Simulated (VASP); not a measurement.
# CoO (Fm-3m) in VASP: further runs

CoO is run at these levels: PBE; tasks: single point.

All numbers are computed with VASP 6.6.1; they aren't measurements. Logs are shortened: lines on timing, memory, paths and dates and some standing lists are left out, and cuts for length are marked.

## (1) The cell of the first run

The structure is cubic, space group Fm-3m (No. 225). Conventional cell: a = 4.046 Å, b = 4.046 Å, c = 4.046 Å, α = 90.00°, β = 90.00°, γ = 90.00°. Within 2.7 Å of Co (site symmetry m-3m) lie 6 O at 2.02 Å. Within 2.7 Å of O (site symmetry m-3m) lie 6 Co at 2.02 Å.

## (2) Single point, PBE (volume scaled by 0.960)

INCAR reads:

```
SYSTEM = CoO
PREC     = Accurate       ! precision mode
ENCUT    = 520            ! plane-wave cutoff, eV
EDIFF    = 1E-7           ! SCF threshold, eV
ISMEAR   = 0              ! smearing method
SIGMA    = 0.05           ! smearing width, eV
LREAL    = .FALSE.        ! projectors in reciprocal space
LASPH    = .TRUE.         ! aspherical terms in the spheres
NELM     = 100            ! most SCF steps
ALGO     = Normal         ! electronic algorithm
ISIF     = 2              ! what is computed and relaxed
LWAVE    = .FALSE.        ! write WAVECAR
LCHARG   = .FALSE.        ! write CHGCAR
GGA      = PE             ! functional
NBANDS   = 14             ! bands
```

KPOINTS reads:

```
Automatic mesh
0
G
  14 14 14
  0 0 0
```

POSCAR reads:

```
CoO
1.0
    0.0000000000      2.0231768845      2.0231768845
    2.0231768845      0.0000000000      2.0231768845
    2.0231768845      2.0231768845      0.0000000000
Co O
1 1
Direct
    0.0000000000      0.0000000000      0.0000000000
    0.5000000000      0.5000000000      0.5000000000
```

Potentials or basis: VASP PAW PBE potentials, release 64 (Co, O).

Started as:

```console
cat potpaw_PBE.64/Co/POTCAR potpaw_PBE.64/O/POTCAR > POTCAR
mpirun -np 1 vasp_std > vasp.out
```

OUTCAR:

```text
SYSTEM = CoO
   PREC = Accurate
   ENCUT = 520
   EDIFF = 1E-7
   ISMEAR = 0
   LREAL = .FALSE.
   LASPH = .TRUE.
   NELM = 100
   ISIF = 2
   GGA = PE

 ion  position               nearest neighbor table
   1  0.000  0.000  0.000-   2 2.02   2 2.02   2 2.02   2 2.02   2 2.02   2 2.02
   2  0.500  0.500  0.500-   1 2.02   1 2.02   1 2.02   1 2.02   1 2.02   1 2.02

  LATTYP: Found a face centered cubic cell.
 ALAT       =     4.0463537690

  Lattice vectors:

 A1 = (   0.0000000000,   2.0231768845,   2.0231768845)
 A2 = (   2.0231768845,   0.0000000000,   2.0231768845)
 A3 = (   2.0231768845,   2.0231768845,   0.0000000000)

Analysis of symmetry for initial positions (statically):
=====================================================================
 Subroutine PRICEL returns:
 Original cell was already a primitive cell.

 Routine SETGRP: Setting up the symmetry group for a
 face centered cubic supercell.

 Subroutine GETGRP returns: Found 48 space group operations
 (whereof 48 operations were pure point group operations)
 out of a pool of 48 trial point group operations.

The static configuration has the point symmetry O_h .

Analysis of symmetry for dynamics (positions and initial velocities):
=====================================================================
 Subroutine PRICEL returns:
 Original cell was already a primitive cell.

 Routine SETGRP: Setting up the symmetry group for a
 face centered cubic supercell.

 Subroutine GETGRP returns: Found 48 space group operations
 (whereof 48 operations were pure point group operations)
 out of a pool of 48 trial point group operations.

The dynamic configuration has the point symmetry O_h .

 Subroutine INISYM returns: Found 48 space group operations
 (whereof 48 operations are pure point group operations),
 and found     1 'primitive' translations

----------------------------------------------------------------------------------------

                                     Primitive cell

  volume of cell :      16.5627

  direct lattice vectors                    reciprocal lattice vectors
     0.000000000  2.023176885  2.023176885    -0.247136078  0.247136078  0.247136078
     2.023176885  0.000000000  2.023176885     0.247136078 -0.247136078  0.247136078
     2.023176885  2.023176885  0.000000000     0.247136078  0.247136078 -0.247136078

  length of vectors
     2.861204189  2.861204189  2.861204189     0.428052243  0.428052243  0.428052243

  position of ions in fractional coordinates (direct lattice)
     0.000000000  0.000000000  0.000000000
     0.500000000  0.500000000  0.500000000

  ion indices of the primitive-cell ions
   primitive index   ion index
                 1           1
                 2           2

----------------------------------------------------------------------------------------

 KPOINTS: Automatic mesh

Automatic generation of k-mesh.
 Grid dimensions read from file:
 generate k-points for:   14   14   14

 Generating k-lattice:

  Cartesian coordinates                     Fractional coordinates (reciprocal lattice)
    -0.017652577  0.017652577  0.017652577     0.071428571  0.000000000  0.000000000
     0.017652577 -0.017652577  0.017652577     0.000000000  0.071428571  0.000000000
     0.017652577  0.017652577 -0.017652577     0.000000000  0.000000000  0.071428571

  Length of vectors
     0.030575160  0.030575160  0.030575160

  Shift w.r.t. Gamma in fractional coordinates (k-lattice)
     0.000000000  0.000000000  0.000000000

 Subroutine IBZKPT returns following result:
 ===========================================

 Found    104 irreducible k-points:

 Following reciprocal coordinates:
            Coordinates               Weight
  0.000000  0.000000  0.000000      1.000000
  0.071429  0.000000  0.000000      8.000000
  0.142857  0.000000  0.000000      8.000000
  0.214286  0.000000  0.000000      8.000000
  0.285714  0.000000  0.000000      8.000000
  0.357143  0.000000  0.000000      8.000000
[... 16 lines left out ...]
  0.214286  0.142857  0.000000     24.000000
  0.285714  0.142857  0.000000     24.000000
 [... further k-points ...]
   k-points           NKPTS =    104   k-points in BZ     NKDIM =    104   number of bands    NBANDS=     14
   number of dos      NEDOS =    301   number of ions     NIONS =      2
   total plane-waves  NPLWV =  13824
   dimension x,y,z NGX =    24 NGY =   24 NGZ =   24
   dimension x,y,z NGXF=    48 NGYF=   48 NGZF=   48
   ions per type =               1   1
   NGX,Y,Z   is equivalent  to a cutoff of  13.94, 13.94, 13.94 a.u.
   NGXF,Y,Z  is equivalent  to a cutoff of  27.89, 27.89, 27.89 a.u.
 SYSTEM =  CoO
   PREC   = accura    normal or accurate (medium, high low for compatibility)
   ISTART =      0    job   : 0-new  1-cont  2-samecut
   ICHARG =      2    charge: 1-file 2-atom 10-const
   ISPIN  =      1    spin polarized calculation?
   LNONCOLLINEAR =      F non collinear calculations
   LSORBIT =      F    spin-orbit coupling
   LASPH  =      T    aspherical Exc in radial PAW
   ENCUT  =  520.0 eV  38.22 Ry    6.18 a.u.   5.32  5.32  5.32*2*pi/ulx,y,z
   NELM   =    100;   NELMIN=  2; NELMDL= -5     # of ELM steps
   EDIFF  = 0.1E-06   stopping-criterion for ELM
   LREAL  =      F    real-space projection
   EDIFFG = 0.1E-05   stopping-criterion for IOM
   NSW    =      0    number of steps for IOM
   IBRION =     -1    ionic relax: 0-MD 1-quasi-New 2-CG
   NFREE  =      0    steps in history (QN), initial steepest desc. (CG)
   ISIF   =      2    stress and relaxation
   ISYM   =      2    0-nonsym 1-usesym 2-fastsym
   POTIM  = 0.5000    time-step for ionic-motion
   TEBEG  =    0.0;   TEEND  =   0.0 temperature during run
   PSTRESS=    0.0 pullay stress
   NELECT =      15.0000    total number of electrons
   NUPDOWN=      -1.0000    fix difference up-down
   EMIN   =  10.00;   EMAX   =-10.00  energy-range for DOS
   EFERMI =   0.00;   METHOD = LEGACY
   ISMEAR =     0;   SIGMA  =   0.05  broadening in eV -4-tet -1-fermi 0-gaus
   EFERMI_NEDOS =   21; number of points for ismear=-14 and -15
   IALGO  =     38    algorithm
   IMIX   =      4    mixing-type and parameters
     AMIX     =   0.40;   BMIX     =  1.00
     AMIX_MAG =   1.60;   BMIX_MAG =  1.00
  volume/ion in A,a.u.               =       8.28        55.89
  Fermi-wavevector in a.u.,A,eV,Ry     =   1.583901  2.993139 34.133517  2.508743
  Thomas-Fermi vector in A             =   2.683601
   LORBIT       =      0    0 simple, 1 ext, 2 COOP (PROOUT), +10 PAW based schemes
   GGA     = PE    functional components
   LHFCALC =     F    Hartree Fock is set to
   AEXX    =    0.0000 exact exchange contribution
   IVDW    =     0    specifies the selected vdW correction
   LEPSILON=     F    determine dielectric tensor
   LRPA    =     F    only Hartree local field effects (RPA)
 non-spin polarized calculation
 Gauss-broadening in eV      SIGMA  =   0.05
  energy-cutoff  :      520.00
  volume of cell :       16.56
 maximum number of plane-waves:       459
 NGX is ok and might be reduce to    24
   NGX = 11   NGY = 11   NGZ = 11

 number of electron      15.0000000 magnetization

 Free energy of the ion-electron system (eV)
  ---------------------------------------------------
  ext. energy  EPLUGINS =         0.00000000
  ---------------------------------------------------
  free energy    TOTEN  =       -12.69579420 eV

  energy without entropy =      -12.69352002  energy(sigma->0) =      -12.69465711

 E-fermi :  10.1418     XC(G=0): -13.3307

 val. band max:       10.1415727975   @ k =   0.5000   0.4286   0.0000
 cond. band min:      10.1487862924   @ k =  -0.4286   0.5000   0.0714
 fundamental gap:      0.0072134948
 Fermi energy:        10.1418091649

 k-point     1 :       0.0000    0.0000    0.0000
  band No.  band energies     occupation
      1     -11.7253      2.00000
      2       6.0877      2.00000
      3       6.0877      2.00000
      4       6.0877      2.00000
      5       8.2549      2.00000
      6       8.2549      2.00000
      7       8.2550      2.00000
      8       8.7566      2.00000
      9       8.7567      2.00000
     10      12.2717      0.00000
     11      27.5748      0.00000
     12      29.9945      0.00000
     13      29.9945      0.00000
     14      29.9945      0.00000

 k-point     2 :       0.0714    0.0000    0.0000
  band No.  band energies     occupation
      1     -11.6579      2.00000
      2       5.6444      2.00000
      3       5.8441      2.00000
      4       5.8441      2.00000
      5       8.3273      2.00000
      6       8.3273      2.00000
      7       8.3789      2.00000
      8       9.0138      2.00000
      9       9.0139      2.00000
     10      12.6101      0.00000
     11      26.7595      0.00000
     12      29.8658      0.00000
     13      29.8658      0.00000
     14      30.4639      0.00000

 k-point     3 :       0.1429    0.0000    0.0000
  band No.  band energies     occupation
      1     -11.4645      2.00000
      2       4.6519      2.00000
      3       5.3233      2.00000
      4       5.3233      2.00000
      5       8.4899      2.00000
      6       8.4899      2.00000
      7       8.5995      2.00000
      8       9.6173      2.00000
      9       9.6174      2.00000
     10      13.4378      0.00000
     11      25.2313      0.00000
     12      29.3065      0.00000
     13      29.3065      0.00000
     14      31.1226      0.00000
[... 324 lines left out ...]
 k-point    23 :       0.2143    0.1429    0.0000
  band No.  band energies     occupation
      1     -11.1859      2.00000
      2       3.4208      2.00000
      3       5.1365      2.00000
      4       5.2317      2.00000
      5       7.9681      2.00000
      6       8.9313      2.00000
      7       9.1724      2.00000
      8       9.3577      2.00000
      9      10.2055      0.07142
     10      14.8386      0.00000
     11      24.6197      0.00000
     12      27.1764      0.00000
     13      28.0973      0.00000
     14      29.1033      0.00000

 k-point    24 :       0.2857    0.1429    0.0000
  band No.  band energies     occupation
      1     -10.9034      2.00000
      2       2.7310      2.00000
      3       4.5223      2.00000
      4       4.7956      2.00000
      5       8.1396      2.00000
      6       9.1258      2.00000
      7       9.3706      2.00000
      8       9.8803      2.00000
      9      10.7206      0.00000
     10      15.7083      0.00000
     11      23.3140      0.00000
     12      25.7893      0.00000
     13      27.4466      0.00000
     14      29.9241      0.00000

 [... further k-points ...]
[... 5 lines left out ...]
  --------------------------------------------------------------------------------------
  -------------------------------------------------------------------------------------
  Total        1.0633150      1.0633150      1.0633150      0.0000000      0.0000000      0.0000000
  in kB      102.8586875    102.8586875    102.8586875      0.0000000      0.0000000      0.0000000
  external PRESSURE =     102.8586875 kB  Pullay stress =       0.0000000 kB

 VOLUME and BASIS-vectors are now :
 -----------------------------------------------------------------------------
  energy-cutoff  :      520.00
  volume of cell :       16.56
      direct lattice vectors                 reciprocal lattice vectors
     0.000000000  2.023176885  2.023176885    -0.247136078  0.247136078  0.247136078
     2.023176885  0.000000000  2.023176885     0.247136078 -0.247136078  0.247136078
     2.023176885  2.023176885  0.000000000     0.247136078  0.247136078 -0.247136078

 POSITION                                       TOTAL-FORCE (eV/Angst)
 -----------------------------------------------------------------------------------
      0.00000      0.00000      0.00000         0.000000     -0.000000      0.000000
      2.02318      2.02318      2.02318        -0.000000      0.000000     -0.000000
 -----------------------------------------------------------------------------------
    total drift:                                0.000000     -0.000000     -0.000000

  FREE ENERGIE OF THE ION-ELECTRON SYSTEM (eV)
  ---------------------------------------------------
  free  energy   TOTEN  =       -12.6957941975 eV

  energy  without entropy=      -12.6935200236  energy(sigma->0) =      -12.69465711
```

Wall time 19 s (1 thread of Intel Xeon 6975P-C, shared host); peak memory 0.16 GiB.

Results:

* Free energy: -12.6958 eV
* Pressure: 10.3 GPa

Caveat: an odd number of electrons without spin polarisation forces a metal; a magnetic or distorted state may lie lower; the run has no spin polarisation; semilocal functionals often make such compounds metallic where correlation or magnetic order opens a gap, which also shifts bond lengths. Spin polarisation is off, so any magnetic state and its effect on volume and gap are missing.

## (3) Single point, PBE (volume scaled by 0.980)

INCAR reads:

```
SYSTEM = CoO
PREC = Accurate
ENCUT = 520
EDIFF = 1E-6
ISMEAR = 0
SIGMA = 0.05
LREAL = .FALSE.
LASPH = .TRUE.
NELM = 60
ALGO = Normal
ISIF = 2
LWAVE = .FALSE.
LCHARG = .FALSE.
GGA = PE
NBANDS = 14
```

KPOINTS reads:

```
regular mesh
0
G
  14 14 14
  0 0 0
```

POSCAR reads:

```
CoO
1.0
    0.0000000000      2.0371302694      2.0371302694
    2.0371302694      0.0000000000      2.0371302694
    2.0371302694      2.0371302694      0.0000000000
Co O
1 1
Direct
    0.0000000000      0.0000000000      0.0000000000
    0.5000000000      0.5000000000      0.5000000000
```

Potentials or basis: VASP PAW PBE potentials, release 64 (Co, O).

Started as:

```console
cat potpaw_PBE.64/Co/POTCAR potpaw_PBE.64/O/POTCAR > POTCAR
mpirun -np 1 vasp_std > vasp.out
```

It took 16 s on 1 thread of Intel Xeon 6975P-C, shared host; peak memory 0.16 GiB.

It converged, with:

- Free energy: -12.7125 eV
- Pressure: 4.9 GPa

Levels at points of the mesh, in eV from the Fermi level:
| k point | band 6 | band 7 | band 8 | band 9 | band 10 | band 11 |
| --- | --- | --- | --- | --- | --- | --- |
| (0.00, 0.00, 0.00) | -1.81 | -1.81 | -1.32 | -1.32 | 2.01 | 17.39 |
| (0.50, 0.00, 0.00) | -0.68 | -0.31 | 1.83 | 1.83 | 5.58 | 10.87 |
| (0.50, 0.50, 0.00) | -0.79 | -0.31 | -0.31 | -0.07 | 7.41 | 10.72 |

Caveat: an odd number of electrons without spin polarisation forces a metal; a magnetic or distorted state may lie lower; the run has no spin polarisation; semilocal functionals often make such compounds metallic where correlation or magnetic order opens a gap, which also shifts bond lengths. Spin polarisation is off, so any magnetic state and its effect on volume and gap are missing.
